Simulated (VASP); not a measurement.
Runs of VASP 6.6.1 on Pd. The structure is that of space group Fd-3m (No. 227), or close to it. The cells are those of the table. This isn't the form of Pd at room conditions, which is fcc.

| cell | gap on the mesh (eV) | pressure (GPa) |
| --- | --- | --- |
| a = 3.194 Å, angles 60.0°, 2 atoms | none | (a) |
| a = 3.748 Å, angles 60.0°, 2 atoms | none | 25.5 |
| a = 3.864 Å, angles 60.0°, 2 atoms | none | 9.5 |
| a = 3.044 Å, angles 60.0°, 2 atoms | none | 453.2 |

Alike in all rows: task single point; level LDA; potentials or basis VASP PAW LDA potentials, release 64 (Pd); no spin polarisation; k mesh 13 × 13 × 13; cutoff (eV) 500; smearing fermi-dirac 0.1 eV.

Task: Fill in the values left out.

Result: (a) 286.1.

Caveats: the cell stands under pressure; atoms lie so close that the PAW spheres overlap strongly, which falsifies energies and pressures (at least some runs).

A k mesh can miss the band edges, and the runs leave out spin-orbit coupling on Pd.

A gap of «none» marks levels without a gap at the run's occupations.

Timing: 4 timed runs behind this (LDA single point; inputs of 2 atoms) took 28 to 39 s of wall time each, on one MPI rank of Intel Xeon (Emerald Rapids) or Intel Xeon 8481C. Launch command: `mpirun -np 1 vasp_std > vasp.out`. The hosts were shared with other jobs, which can slow a run.
